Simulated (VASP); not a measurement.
# Na (Fm-3m) in VASP: settings compared

Na is run at these levels: PBE, HSE06; tasks: single point.

Program: VASP 6.6.1. These are calculated values, not measurements. Logs are shortened: lines on timing, memory, paths and dates and some standing lists are left out, and cuts for length are marked.

### 1 The cell of the first run

It takes space group Fm-3m (No. 225, cubic). The conventional cell has a = 5.329 Å, b = 5.329 Å, c = 5.329 Å, α = 90.00°, β = 90.00°, γ = 90.00°. Na (site symmetry m-3m) has 12 Na at 3.77 Å within 4.9 Å.

This isn't the form of Na at room conditions, which is bcc.

### 2 Single point, PBE

INCAR

```
PREC = Accurate
ENCUT = 520
EDIFF = 1E-6
ISMEAR = 0
SIGMA = 0.05
LREAL = False
LASPH = True
NELM = 100
ALGO = Normal
ISIF = 2
LWAVE = False
LCHARG = False
GGA = PE
NBANDS = 10
```

KPOINTS

```
regular mesh
0
Gamma
  6 6 6
```

POSCAR

```
Na
1.0
    0.0000000000      2.6647334078      2.6647334078
    2.6647334078      0.0000000000      2.6647334078
    2.6647334078      2.6647334078      0.0000000000
Na
1
Direct
    0.0000000000      0.0000000000      0.0000000000
```

Potentials or basis: VASP PAW PBE potentials, release 64 (Na_pv).

Run with:

```bash
$ cat potpaw_PBE.64/Na_pv/POTCAR > POTCAR
$ mpirun -np 1 vasp_std > vasp.out
```

OUTCAR:

```text
PREC = Accurate
   ENCUT = 520
   EDIFF = 1E-6
   ISMEAR = 0
   LREAL = False
   LASPH = True
   NELM = 100
   ISIF = 2
   GGA = PE

 ion  position               nearest neighbor table
   1  0.000  0.000  0.000-

  LATTYP: Found a face centered cubic cell.
 ALAT       =     5.3294668156

  Lattice vectors:

 A1 = (   0.0000000000,   2.6647334078,   2.6647334078)
 A2 = (   2.6647334078,   0.0000000000,   2.6647334078)
 A3 = (   2.6647334078,   2.6647334078,   0.0000000000)

Analysis of symmetry for initial positions (statically):
=====================================================================
 Subroutine PRICEL returns:
 Original cell was already a primitive cell.

 Routine SETGRP: Setting up the symmetry group for a
 face centered cubic supercell.

 Subroutine GETGRP returns: Found 48 space group operations
 (whereof 48 operations were pure point group operations)
 out of a pool of 48 trial point group operations.

The static configuration has the point symmetry O_h .

Analysis of symmetry for dynamics (positions and initial velocities):
=====================================================================
 Subroutine PRICEL returns:
 Original cell was already a primitive cell.

 Routine SETGRP: Setting up the symmetry group for a
 face centered cubic supercell.

 Subroutine GETGRP returns: Found 48 space group operations
 (whereof 48 operations were pure point group operations)
 out of a pool of 48 trial point group operations.

The dynamic configuration has the point symmetry O_h .

 Subroutine INISYM returns: Found 48 space group operations
 (whereof 48 operations are pure point group operations),
 and found     1 'primitive' translations

----------------------------------------------------------------------------------------

                                     Primitive cell

  volume of cell :      37.8435

  direct lattice vectors                    reciprocal lattice vectors
     0.000000000  2.664733408  2.664733408    -0.187636031  0.187636031  0.187636031
     2.664733408  0.000000000  2.664733408     0.187636031 -0.187636031  0.187636031
     2.664733408  2.664733408  0.000000000     0.187636031  0.187636031 -0.187636031

  length of vectors
     3.768502125  3.768502125  3.768502125     0.324995139  0.324995139  0.324995139

  position of ions in fractional coordinates (direct lattice)
     0.000000000  0.000000000  0.000000000

  ion indices of the primitive-cell ions
   primitive index   ion index
                 1           1

----------------------------------------------------------------------------------------

 KPOINTS: regular mesh

Automatic generation of k-mesh.
 Grid dimensions read from file:
 generate k-points for:    6    6    6

 Generating k-lattice:

  Cartesian coordinates                     Fractional coordinates (reciprocal lattice)
    -0.031272672  0.031272672  0.031272672     0.166666667  0.000000000  0.000000000
     0.031272672 -0.031272672  0.031272672     0.000000000  0.166666667  0.000000000
     0.031272672  0.031272672 -0.031272672     0.000000000  0.000000000  0.166666667

  Length of vectors
     0.054165856  0.054165856  0.054165856

  Shift w.r.t. Gamma in fractional coordinates (k-lattice)
     0.000000000  0.000000000  0.000000000

 Subroutine IBZKPT returns following result:
 ===========================================

 Found     16 irreducible k-points:

 Following reciprocal coordinates:
            Coordinates               Weight
  0.000000  0.000000  0.000000      1.000000
  0.166667  0.000000  0.000000      8.000000
  0.333333  0.000000  0.000000      8.000000
  0.500000  0.000000  0.000000      4.000000
  0.166667  0.166667  0.000000      6.000000
  0.333333  0.166667  0.000000     24.000000
[... 8 lines left out ...]
 -0.333333  0.333333  0.166667     24.000000
 -0.333333  0.500000  0.166667     12.000000
   k-points           NKPTS =     16   k-points in BZ     NKDIM =     16   number of bands    NBANDS=     10
   number of dos      NEDOS =    301   number of ions     NIONS =      1
   total plane-waves  NPLWV =  21952
   dimension x,y,z NGX =    28 NGY =   28 NGZ =   28
   dimension x,y,z NGXF=    56 NGYF=   56 NGZF=   56
   ions per type =               1
   NGX,Y,Z   is equivalent  to a cutoff of  12.35, 12.35, 12.35 a.u.
   NGXF,Y,Z  is equivalent  to a cutoff of  24.70, 24.70, 24.70 a.u.
 SYSTEM =  unknown system
   PREC   = accura    normal or accurate (medium, high low for compatibility)
   ISTART =      0    job   : 0-new  1-cont  2-samecut
   ICHARG =      2    charge: 1-file 2-atom 10-const
   ISPIN  =      1    spin polarized calculation?
   LNONCOLLINEAR =      F non collinear calculations
   LSORBIT =      F    spin-orbit coupling
   LASPH  =      T    aspherical Exc in radial PAW
   ENCUT  =  520.0 eV  38.22 Ry    6.18 a.u.   7.01  7.01  7.01*2*pi/ulx,y,z
   NELM   =    100;   NELMIN=  2; NELMDL= -5     # of ELM steps
   EDIFF  = 0.1E-05   stopping-criterion for ELM
   LREAL  =      F    real-space projection
   EDIFFG = 0.1E-04   stopping-criterion for IOM
   NSW    =      0    number of steps for IOM
   IBRION =     -1    ionic relax: 0-MD 1-quasi-New 2-CG
   NFREE  =      0    steps in history (QN), initial steepest desc. (CG)
   ISIF   =      2    stress and relaxation
   ISYM   =      2    0-nonsym 1-usesym 2-fastsym
   POTIM  = 0.5000    time-step for ionic-motion
   TEBEG  =    0.0;   TEEND  =   0.0 temperature during run
   PSTRESS=    0.0 pullay stress
   NELECT =       7.0000    total number of electrons
   NUPDOWN=      -1.0000    fix difference up-down
   EMIN   =  10.00;   EMAX   =-10.00  energy-range for DOS
   EFERMI =   0.00;   METHOD = LEGACY
   ISMEAR =     0;   SIGMA  =   0.05  broadening in eV -4-tet -1-fermi 0-gaus
   EFERMI_NEDOS =   21; number of points for ismear=-14 and -15
   IALGO  =     38    algorithm
   IMIX   =      4    mixing-type and parameters
     AMIX     =   0.40;   BMIX     =  1.00
     AMIX_MAG =   1.60;   BMIX_MAG =  1.00
  volume/ion in A,a.u.               =      37.84       255.38
  Fermi-wavevector in a.u.,A,eV,Ry     =   0.932775  1.762690 11.838020  0.870070
  Thomas-Fermi vector in A             =   2.059408
   LORBIT       =      0    0 simple, 1 ext, 2 COOP (PROOUT), +10 PAW based schemes
   GGA     = PE    functional components
   LHFCALC =     F    Hartree Fock is set to
   AEXX    =    0.0000 exact exchange contribution
   IVDW    =     0    specifies the selected vdW correction
   LEPSILON=     F    determine dielectric tensor
   LRPA    =     F    only Hartree local field effects (RPA)
 non-spin polarized calculation
 Gauss-broadening in eV      SIGMA  =   0.05
  energy-cutoff  :      520.00
  volume of cell :       37.84
 maximum number of plane-waves:      1034
   NGX = 13   NGY = 13   NGZ = 13

 number of electron       6.9999994 magnetization

 Free energy of the ion-electron system (eV)
  ---------------------------------------------------
  ext. energy  EPLUGINS =         0.00000000
  ---------------------------------------------------
  free energy    TOTEN  =        -1.29883491 eV

  energy without entropy =       -1.29658117  energy(sigma->0) =       -1.29770804

 E-fermi :   0.0218     XC(G=0):  -6.4484

 val. band max:       -0.0069352411   @ k =   0.5000   0.3333   0.1667
 cond. band min:       0.5582831310   @ k =   0.5000   0.1667   0.0000
 fundamental gap:      0.5652183721
 Fermi energy:         0.0217810516

 k-point     1 :       0.0000    0.0000    0.0000
  band No.  band energies     occupation
      1     -24.6431      2.00000
      2     -24.6431      2.00000
      3     -24.6431      2.00000
      4      -2.9658      2.00000
      5      11.2396      0.00000
      6      11.2396      0.00000
      7      11.2396      0.00000
      8      12.3228      0.00000
      9      12.7524      0.00000
     10      12.7524      0.00000

 k-point     2 :       0.1667    0.0000    0.0000
  band No.  band energies     occupation
      1     -24.6513      2.00000
      2     -24.6442      2.00000
      3     -24.6442      2.00000
      4      -2.5113      2.00000
      5       7.6262      0.00000
      6      10.6427      0.00000
      7      10.6427      0.00000
      8      11.9112      0.00000
      9      13.7551      0.00000
     10      13.7554      0.00000

 k-point     3 :       0.3333    0.0000    0.0000
  band No.  band energies     occupation
      1     -24.6675      2.00000
      2     -24.6465      2.00000
      3     -24.6465      2.00000
      4      -1.1707      2.00000
      5       3.9775      0.00000
      6      10.2564      0.00000
      7      10.2565      0.00000
      8      11.3955      0.00000
      9      12.0673      0.00000
     10      12.0673      0.00000

 k-point     4 :       0.5000    0.0000    0.0000
  band No.  band energies     occupation
      1     -24.6755      2.00000
      2     -24.6477      2.00000
      3     -24.6476      2.00000
      4       0.8230      0.00000
      5       1.2097      0.00000
      6      10.2892      0.00000
      7      10.2893      0.00000
      8      11.2893      0.00000
      9      11.2893      0.00000
     10      11.3543      0.00000

 k-point     5 :       0.1667    0.1667    0.0000
  band No.  band energies     occupation
      1     -24.6510      2.00000
      2     -24.6461      2.00000
      3     -24.6461      2.00000
      4      -2.3606      2.00000
      5       8.8050      0.00000
      6       9.3017      0.00000
      7       9.3017      0.00000
      8      10.4040      0.00000
      9      12.0263      0.00000
     10      15.7640      0.00000

 k-point     6 :       0.3333    0.1667    0.0000
  band No.  band energies     occupation
      1     -24.6629      2.00000
      2     -24.6488      2.00000
      3     -24.6487      2.00000
      4      -1.3179      2.00000
      5       5.4503      0.00000
      6       8.4690      0.00000
      7       8.6810      0.00000
      8       9.6630      0.00000
      9      12.6437      0.00000
     10      14.9580      0.00000

 k-point     7 :       0.5000    0.1667    0.0000
  band No.  band energies     occupation
      1     -24.6722      2.00000
      2     -24.6524      2.00000
      3     -24.6495      2.00000
      4       0.5583      0.00000
      5       2.3129      0.00000
      6       7.2811      0.00000
      7       8.8045      0.00000
      8       9.6429      0.00000
      9      13.5758      0.00000
     10      14.5360      0.00000

 k-point     8 :      -0.3333    0.1667    0.0000
  band No.  band energies     occupation
      1     -24.6696      2.00000
      2     -24.6534      2.00000
      3     -24.6477      2.00000
      4      -0.1517      2.00000
      5       3.2712      0.00000
      6       6.6976      0.00000
      7       9.6869      0.00000
      8      10.5705      0.00000
      9      12.8794      0.00000
     10      13.9378      0.00000

 k-point     9 :      -0.1667    0.1667    0.0000
  band No.  band energies     occupation
      1     -24.6590      2.00000
      2     -24.6495      2.00000
      3     -24.6450      2.00000
      4      -1.7623      2.00000
      5       6.3177      0.00000
      6       7.2440      0.00000
      7      11.3327      0.00000
      8      12.2272      0.00000
      9      12.3995      0.00000
     10      13.6054      0.00000

 k-point    10 :       0.3333    0.3333    0.0000
  band No.  band energies     occupation
      1     -24.6663      2.00000
      2     -24.6521      2.00000
      3     -24.6521      2.00000
      4      -0.5850      2.00000
      5       6.1079      0.00000
      6       7.0630      0.00000
      7       7.8079      0.00000
      8       7.8079      0.00000
      9       9.8711      0.00000
     10      18.0102      0.00000

 k-point    11 :       0.5000    0.3333    0.0000
  band No.  band energies     occupation
      1     -24.6704      2.00000
      2     -24.6570      2.00000
      3     -24.6532      2.00000
      4       0.9877      0.00000
      5       4.0953      0.00000
      6       4.7057      0.00000
      7       7.6841      0.00000
      8       8.2034      0.00000
      9      11.5919      0.00000
     10      17.0475      0.00000

 k-point    12 :      -0.3333    0.3333    0.0000
  band No.  band energies     occupation
      1     -24.6649      2.00000
      2     -24.6648      2.00000
      3     -24.6510      2.00000
      4       1.6701      0.00000
      5       3.0827      0.00000
      6       3.8864      0.00000
      7       8.3123      0.00000
      8       8.9927      0.00000
      9      15.1737      0.00000
     10      15.8541      0.00000

 k-point    13 :       0.5000    0.5000    0.0000
  band No.  band energies     occupation
      1     -24.6737      2.00000
      2     -24.6551      2.00000
      3     -24.6551      2.00000
      4       2.0181      0.00000
      5       2.5562      0.00000
      6       6.4795      0.00000
      7       7.3101      0.00000
      8       7.3101      0.00000
      9       9.1971      0.00000
     10      19.9519      0.00000

 k-point    14 :       0.5000    0.3333    0.1667
  band No.  band energies     occupation
      1     -24.6672      2.00000
      2     -24.6563      2.00000
      3     -24.6504      2.00000
      4      -0.0069      1.58333
      5       4.6903      0.00000
      6       5.4492      0.00000
      7       7.0912      0.00000
      8      11.2996      0.00000
      9      12.6975      0.00000
     10      13.5438      0.00000

 k-point    15 :      -0.3333    0.3333    0.1667
  band No.  band energies     occupation
      1     -24.6683      2.00000
      2     -24.6602      2.00000
      3     -24.6523      2.00000
      4       1.9078      0.00000
      5       2.3474      0.00000
      6       5.2016      0.00000
      7       6.1834      0.00000
      8      12.2532      0.00000
      9      12.2891      0.00000
     10      15.3561      0.00000

 k-point    16 :      -0.3333    0.5000    0.1667
  band No.  band energies     occupation
      1     -24.6690      2.00000
      2     -24.6597      2.00000
      3     -24.6552      2.00000
      4       2.5491      0.00000
      5       3.0457      0.00000
      6       4.1492      0.00000
      7       5.3585      0.00000
      8      10.7693      0.00000
      9      12.1884      0.00000
     10      15.7088      0.00000

------------------------ aborting loop because EDIFF is reached ----------------------------------------

  FORCE on cell =-STRESS in cart. coord.  units (eV):
  Direction    XX          YY          ZZ          XY          YZ          ZX
  --------------------------------------------------------------------------------------
  -------------------------------------------------------------------------------------
  Total       -0.0368733     -0.0368733     -0.0368733      0.0000000     -0.0000000     -0.0000000
  in kB       -1.5611022     -1.5611022     -1.5611022      0.0000000     -0.0000000     -0.0000000
  external PRESSURE =      -1.5611022 kB  Pullay stress =       0.0000000 kB

 VOLUME and BASIS-vectors are now :
 -----------------------------------------------------------------------------
  energy-cutoff  :      520.00
  volume of cell :       37.84
      direct lattice vectors                 reciprocal lattice vectors
     0.000000000  2.664733408  2.664733408    -0.187636031  0.187636031  0.187636031
     2.664733408  0.000000000  2.664733408     0.187636031 -0.187636031  0.187636031
     2.664733408  2.664733408  0.000000000     0.187636031  0.187636031 -0.187636031

 POSITION                                       TOTAL-FORCE (eV/Angst)
 -----------------------------------------------------------------------------------
      0.00000      0.00000      0.00000         0.000000     -0.000000     -0.000000
 -----------------------------------------------------------------------------------
    total drift:                               -0.000000     -0.000000     -0.000000

  FREE ENERGIE OF THE ION-ELECTRON SYSTEM (eV)
  ---------------------------------------------------
  free  energy   TOTEN  =        -1.2988349099 eV

  energy  without entropy=       -1.2965811689  energy(sigma->0) =       -1.29770804
```

Wall time 2.8 s (1 thread of Intel Xeon Platinum 8488C (Sapphire Rapids), shared host); peak memory 0.14 GiB.

What came out:

* Free energy: -1.2988 eV
* Pressure: -0.2 GPa
* Band gap on the k mesh: zero (an odd number of electrons rules out a gap without spin polarisation)

### 3 Single point, HSE06

This run uses another cell than the first one, of 37.76 Å³/atom.

POSCAR

```
Na
1.0
    0.0000000000      2.6628244787      2.6628244787
    2.6628244787      0.0000000000      2.6628244787
    2.6628244787      2.6628244787      0.0000000000
Na
1
Direct
    0.0000000000      0.0000000000      0.0000000000
```

INCAR.step1

```
PREC = Accurate
ENCUT = 520
EDIFF = 1E-5
ISMEAR = 0
SIGMA = 0.05
LREAL = F
LASPH = T
NELM = 100
ALGO = Normal
ISIF = 2
LWAVE = T
NBANDS = 10
GGA = PE
```

INCAR.step2

```
PREC = Accurate
ENCUT = 520
EDIFF = 1E-6
ISMEAR = 0
SIGMA = 0.05
LREAL = F
LASPH = T
NELM = 100
ALGO = Normal
ISIF = 2
LWAVE = F
LCHARG = T
GGA = PE
LHFCALC = T
HFSCREEN = 0.2079
PRECFOCK = Normal
LELF = T
LVHAR = T
NBANDS = 10
ISTART = 1
```

KPOINTS

```
regular mesh
0
Gamma
  8 8 8
```

Potentials or basis: VASP PAW PBE potentials, release 64 (Na_pv).

Run with:

```bash
$ cat potpaw_PBE.64/Na_pv/POTCAR > POTCAR
$ cp INCAR.step1 INCAR
$ mpirun -np 1 vasp_std > vasp.out
$ cp INCAR.step2 INCAR
$ mpirun -np 1 vasp_std > vasp.out
```

Run time: 10 min. Hardware: 1 thread of Intel Xeon Platinum 8488C (Sapphire Rapids), shared host; peak memory 0.28 GiB.

Results (log left out):

| Quantity | Value |
| --- | --- |
| Free energy | -1.4044 eV |
| Pressure | 0.0 GPa |
| Band gap on the k mesh | zero (an odd number of electrons rules out a gap without spin polarisation) |

Levels at points of the mesh, in eV from the Fermi level:
```
           k point  band 2  band 3  band 4  band 5  band 6  band 7
(0.00, 0.00, 0.00)  -27.70  -27.70   -3.59   11.79   11.79   11.79
(0.50, 0.00, 0.00)  -27.71  -27.71    0.83    1.32   10.80   10.80
(0.50, 0.50, 0.00)  -27.71  -27.71    2.19    2.78    6.90    7.78
```

Caveat: the PAW data sets were made with another functional, which shifts forces and pressure a little.

### 4 Single point, HSE06 (37.37 Å³/atom)

This run uses another cell than the first one, of 37.37 Å³/atom.

POSCAR

```
Na
1.0
    0.0000000000      2.6536688996      2.6536688996
    2.6536688996      0.0000000000      2.6536688996
    2.6536688996      2.6536688996      0.0000000000
Na
1
Direct
    0.0000000000      0.0000000000      0.0000000000
```

INCAR.step1

```
PREC = Accurate ; ENCUT = 520
EDIFF = 1E-5 ; ISMEAR = 0
SIGMA = 0.05 ; LREAL = F
LASPH = T ; NELM = 100
ALGO = Normal ; ISIF = 2
LWAVE = T ; LCHARG = F
NBANDS = 10 ; GGA = PE
```

INCAR.step2

```
PREC = Accurate ; ENCUT = 520
EDIFF = 1E-6 ; ISMEAR = 0
SIGMA = 0.05 ; LREAL = F
LASPH = T ; NELM = 100
ALGO = Normal ; ISIF = 2
LWAVE = F ; LCHARG = F
GGA = PE ; LHFCALC = T
HFSCREEN = 0.2079 ; PRECFOCK = Normal
NBANDS = 10 ; ISTART = 1
```

KPOINTS

```
Automatic mesh
0
Gamma
  8 8 8
```

Run with:

```bash
$ cat potpaw_PBE.64/Na_pv/POTCAR > POTCAR
$ cp INCAR.step1 INCAR
$ mpirun -np 1 vasp_std > vasp.out
$ cp INCAR.step2 INCAR
$ mpirun -np 1 vasp_std > vasp.out
```

It took 11 min on 1 thread of Intel Xeon Platinum 8488C (Sapphire Rapids), shared host; peak memory 0.28 GiB.

It converged, with:

| Property | Result |
| --- | --- |
| Free energy | -1.4043 eV |
| Pressure | 0.0 GPa |
| Band gap on the k mesh | zero (an odd number of electrons rules out a gap without spin polarisation) |

Levels at points of the mesh, in eV from the Fermi level:
```tsv
k point	band 1	band 2	band 3	band 4	band 5	band 6	band 7	band 8
(0.00, 0.00, 0.00)	-27.69	-27.69	-27.69	-3.61	11.85	11.85	11.85	12.88
(0.50, 0.00, 0.00)	-27.72	-27.70	-27.70	0.84	1.34	10.86	10.86	11.89
(0.50, 0.50, 0.00)	-27.72	-27.70	-27.70	2.20	2.79	6.93	7.83	7.83
```

Caveat: the PAW data sets were made with another functional, which shifts forces and pressure a little.

### 5 Summary

```tsv
level	cell	k mesh	grid for exact exchange (PRECFOCK)	share of exact exchange	screening parameter	gap on the mesh (eV)	pressure (GPa)
PBE	a = 3.769 Å, angles 60.0°, 1 atom	6 × 6 × 6	-	-	-	none	-0.2
HSE06	a = 3.766 Å, angles 60.0°, 1 atom	8 × 8 × 8	Normal	0.25	0.2079 1/Å	none	0.0
HSE06	a = 3.753 Å, angles 60.0°, 1 atom	8 × 8 × 8	Normal	0.25	0.2079 1/Å	none	0.0
```

Alike in all rows: task single point; potentials or basis VASP PAW PBE potentials, release 64 (Na_pv); no spin polarisation; cutoff (eV) 520; smearing gaussian 0.05 eV.

Caveats: the PAW data sets were made with another functional, which shifts forces and pressure a little (at least some runs).

Absolute energies hang on the potentials; compare differences alone.

The gap in the log of VASP goes by the Fermi energy; the results here count the filled bands.